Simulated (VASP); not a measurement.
# Ga5As2N3 (I-4m2) in VASP: a series of runs, part 2 of 2

VASP 6.6.1.

**3. Single point, PBE**

File INCAR:

```
PREC = Accurate ; ENCUT = 520
EDIFF = 1E-6 ; ISMEAR = 0
SIGMA = 0.2 ; LREAL = False
LASPH = True ; NELM = 80
ALGO = Normal ; ISIF = 2
LWAVE = False ; LCHARG = False
GGA = PE ; NBANDS = 56
```

File KPOINTS:

```
regular mesh
0
Gamma
  6 6 6
```

File POSCAR:

```
Ga5As2N3
1.0
    0.0000000000     -3.5780399304      0.0000000000
    3.5780399304      0.0000000000      0.0000000000
   -1.7890199652      1.7890199652     12.3427808457
Ga As N
5 2 3
Direct
    0.6278341120      0.6278341120      0.2556682241
    0.2100376361      0.2100376361      0.4200752721
    0.7899623639      0.7899623639      0.5799247279
    0.3721658880      0.3721658880      0.7443317759
    0.0000000000      0.0000000000      0.0000000000
    0.9365261441      0.4365261441      0.8730522883
    0.5634738559      0.0634738559      0.1269477117
    0.1699171214      0.6699171214      0.3398342427
    0.7500000000      0.2500000000      0.5000000000
    0.3300828786      0.8300828786      0.6601657573
```

Potentials or basis: VASP PAW PBE potentials, release 64 (Ga_d, As, N).

On the command line:

```bash
> cat potpaw_PBE.64/Ga_d/POTCAR potpaw_PBE.64/As/POTCAR potpaw_PBE.64/N/POTCAR > POTCAR
> mpirun -np 1 vasp_std > vasp.out
```

OUTCAR:

```text
PREC = Accurate
   ENCUT = 520
   EDIFF = 1E-6
   ISMEAR = 0
   LREAL = False
   LASPH = True
   NELM = 80
   ISIF = 2
   GGA = PE

 ion  position               nearest neighbor table
   1  0.628  0.628  0.256-   8 2.07   8 2.07   7 2.39   7 2.39
   2  0.210  0.210  0.420-   9 2.04   9 2.04   8 2.04   8 2.04
   3  0.790  0.790  0.580-   9 2.04   9 2.04  10 2.04  10 2.04
   4  0.372  0.372  0.744-  10 2.07  10 2.07   6 2.39   6 2.39
   5  0.000  0.000  0.000-   6 2.38   7 2.38   7 2.38   6 2.38
[... 1638 lines left out ...]
  Total        0.2755452      0.2755452      0.1850386      0.0000000     -0.0000000      0.0000000
  in kB        2.7938306      2.7938306      1.8761583      0.0000000     -0.0000000      0.0000000
  external PRESSURE =       2.4879399 kB  Pullay stress =       0.0000000 kB

 VOLUME and BASIS-vectors are now :
 -----------------------------------------------------------------------------
  energy-cutoff  :      520.00
  volume of cell :      158.02
      direct lattice vectors                 reciprocal lattice vectors
     0.000000000 -3.578039930  0.000000000     0.000000000 -0.279482627  0.040509510
     3.578039930  0.000000000  0.000000000     0.279482627  0.000000000  0.040509510
    -1.789019965  1.789019965 12.342780846     0.000000000  0.000000000  0.081019019

 POSITION                                       TOTAL-FORCE (eV/Angst)
 -----------------------------------------------------------------------------------
      1.78902     -1.78902      3.15566         0.000000     -0.000000      0.007320
      0.00000     -0.00000      5.18490         0.000000      0.000000     -0.004829
      1.78902     -1.78902      7.15788         0.000000      0.000000      0.004829
      0.00000     -0.00000      9.18712        -0.000000      0.000000     -0.007320
      0.00000      0.00000      0.00000         0.000000      0.000000     -0.000000
     -0.00000     -1.78902     10.77589         0.000000     -0.000000      0.010738
      0.00000     -1.78902      1.56689        -0.000000      0.000000     -0.010738
      1.78902     -0.00000      4.19450         0.000000      0.000000      0.000088
      0.00000     -1.78902      6.17139         0.000000      0.000000     -0.000000
      1.78902      0.00000      8.14828         0.000000      0.000000     -0.000088
 -----------------------------------------------------------------------------------
    total drift:                               -0.000006     -0.000006      0.000000

  FREE ENERGIE OF THE ION-ELECTRON SYSTEM (eV)
  ---------------------------------------------------
  free  energy   TOTEN  =       -50.3940190302 eV

  energy  without entropy=      -50.3784424509  energy(sigma->0) =      -50.38623074
```

OSZICAR:

```text
N       E                     dE             d eps       ncg     rms          rms(c)
DAV:   1     0.972132220871E+03    0.97213E+03   -0.40659E+04  3848   0.266E+03
DAV:   2     0.145270203673E+03   -0.82686E+03   -0.78790E+03  3464   0.723E+02
DAV:   3    -0.385235017582E+02   -0.18379E+03   -0.17575E+03  3968   0.216E+02
DAV:   4    -0.558608562830E+02   -0.17337E+02   -0.17086E+02  4392   0.659E+01
DAV:   5    -0.565085078660E+02   -0.64765E+00   -0.64533E+00  4240   0.128E+01    0.138E+01
DAV:   6    -0.503450586973E+02    0.61634E+01   -0.24209E+01  5816   0.390E+01    0.493E+00
DAV:   7    -0.504486100986E+02   -0.10355E+00   -0.41091E+00  3672   0.112E+01    0.396E+00
DAV:   8    -0.504092813965E+02    0.39329E-01   -0.90067E-01  4880   0.581E+00    0.149E+00
DAV:   9    -0.503896231884E+02    0.19658E-01   -0.19334E-01  4304   0.486E+00    0.362E-01
DAV:  10    -0.503932388816E+02   -0.36157E-02   -0.31309E-02  4000   0.182E+00    0.217E-01
DAV:  11    -0.503937748238E+02   -0.53594E-03   -0.66327E-03  4072   0.755E-01    0.159E-01
DAV:  12    -0.503939974060E+02   -0.22258E-03   -0.15367E-03  4368   0.454E-01    0.552E-02
DAV:  13    -0.503940099093E+02   -0.12503E-04   -0.25507E-04  4576   0.325E-01    0.343E-02
DAV:  14    -0.503940168576E+02   -0.69483E-05   -0.19134E-04  5192   0.955E-02    0.114E-02
DAV:  15    -0.503940194109E+02   -0.25533E-05   -0.40290E-05  4384   0.726E-02    0.787E-03
DAV:  16    -0.503940190302E+02    0.38068E-06   -0.49321E-06  3432   0.164E-02
   1 F= -.50394019E+02 E0= -.50386231E+02  d E =-.155766E-01
```

Run time: 3.9 min. Hardware: 1 thread of Intel Xeon Platinum 8488C (Sapphire Rapids), shared host; peak memory 0.38 GiB.

What came out:

```
Free energy            : -50.3940 eV
Pressure               : 0.2 GPa
Largest force          : 0.011 eV/Å
Band gap on the k mesh : zero (bands 45 and 46 overlap by 0.08 eV)
```

Forces on the atoms (eV/Å):
```
Ga   0.000  0.000  0.007
Ga   0.000  0.000 -0.005
Ga   0.000  0.000  0.005
Ga   0.000  0.000 -0.007
Ga   0.000  0.000  0.000
As   0.000  0.000  0.011
As   0.000  0.000 -0.011
N    0.000  0.000  0.000
N    0.000  0.000  0.000
N    0.000  0.000  0.000
```

Caveat: semilocal functionals underestimate gaps, and a narrow one can read as zero.

**4. Single point, PBE**

This run uses another cell than the first one, of 17.13 Å³/atom.

File INCAR:

```
ALGO = Normal
EDIFF = 1E-6
ENCUT = 520
GGA = PE
ISIF = 2
ISMEAR = 0
LASPH = True
LCHARG = False
LREAL = False
LWAVE = False
NBANDS = 56
NELM = 60
PREC = Accurate
SIGMA = 0.1
```

File KPOINTS:

```
k-points
0
Gamma
  6 6 6
```

File POSCAR:

```
Ga5As2N3
1.0
   -1.8229405200      1.8229405200     12.8901360600
    1.8229405200     -1.8229405200     12.8901360600
    1.8229405200      1.8229405200    -12.8901360600
Ga As N
5 2 3
Direct
    0.6000000000      0.6000000000      0.0000000000
    0.2000000000      0.2000000000      0.0000000000
    0.8000000000      0.8000000000      0.0000000000
    0.4000000000      0.4000000000      0.0000000000
    0.0000000000      0.0000000000      0.0000000000
    0.9500000000      0.4500000000      0.5000000000
    0.5500000000      0.0500000000      0.5000000000
    0.1500000000      0.6500000000      0.5000000000
    0.7500000000      0.2500000000      0.5000000000
    0.3500000000      0.8500000000      0.5000000000
```

On the command line:

```bash
> cat potpaw_PBE.64/Ga_d/POTCAR potpaw_PBE.64/As/POTCAR potpaw_PBE.64/N/POTCAR > POTCAR
> mpirun -np 1 vasp_std > vasp.out
```

It took 53 min on 1 thread of Intel Xeon Platinum 8488C (Sapphire Rapids), shared host; peak memory 1.7 GiB.

It converged, with:

| Property | Result |
| --- | --- |
| Free energy | -46.6819 eV |
| Pressure | 0.3 GPa |
| Largest force | 4.873 eV/Å |
| Band gap on the k mesh | 0.35 eV |

Forces on the atoms (eV/Å):
```
Ga   0.000  0.000  4.873
Ga   0.000  0.000  0.085
Ga   0.000  0.000 -0.085
Ga   0.000  0.000 -4.873
Ga   0.000  0.000  0.000
As   0.000  0.000 -0.560
As   0.000  0.000  0.560
N    0.000  0.000  0.085
N    0.000  0.000  0.000
N    0.000  0.000 -0.085
```

Stress tensor (GPa, compression positive):
```
 0.79  0.00  0.00
 0.00  0.79  0.00
 0.00  0.00 -0.70
```

Levels at points of the mesh, in eV from the valence-band top:
| k point | band 41 | band 42 | band 43 | band 44 | band 45 | band 46 | band 47 | band 48 | band 49 | band 50 |
| --- | --- | --- | --- | --- | --- | --- | --- | --- | --- | --- |
| (0.00, 0.00, 0.00) | -0.98 | -0.98 | -0.12 | 0.00 | 0.00 | 0.35 | 1.91 | 2.12 | 2.84 | 2.87 |
| (0.50, 0.00, 0.00) | -1.01 | -0.93 | -0.92 | -0.92 | -0.84 | 1.85 | 2.43 | 2.61 | 3.58 | 3.92 |
| (0.50, 0.50, 0.00) | -2.43 | -2.24 | -2.22 | -2.11 | -2.07 | 1.95 | 2.28 | 2.70 | 3.36 | 3.55 |
| (0.50, 0.50, 0.50) | -0.95 | -0.52 | -0.52 | -0.16 | -0.16 | 1.33 | 1.80 | 1.96 | 2.34 | 3.00 |

Caveat: semilocal functionals underestimate gaps, and a narrow one can read as zero; forces of over 1 eV/Å act on the atoms, so gaps and moduli don't describe the material at rest. A k mesh can miss the band edges.

**5. Overview**

```csv
cell,smearing,gap on the mesh (eV),pressure (GPa),largest force (eV/Å)
"a = 12.588 Å, angles 163.6, 163.6, 23.2°, 10 atoms, atomic positions A",gaussian 0.1 eV,none,0.2,0.02
"a = 3.578, b = 3.578, c = 12.599 Å, angles 98.2, 98.2, 90.0°, 10 atoms, atomic positions B",gaussian 0.2 eV,none,0.2,0.01
"a = 13.145 Å, angles 164.1, 164.1, 22.6°, 10 atoms, atomic positions C",gaussian 0.1 eV,0.35,0.3,4.87
```

Alike in all rows: task single point; level PBE; potentials or basis VASP PAW PBE potentials, release 64 (Ga_d, As, N); no spin polarisation; k mesh 6 × 6 × 6; cutoff (eV) 520.

Caveats: semilocal functionals underestimate gaps, and a narrow one can read as zero; forces of over 1 eV/Å act on the atoms, so gaps and moduli don't describe the material at rest (at least some runs).

Absolute energies hang on the potentials; compare differences alone.
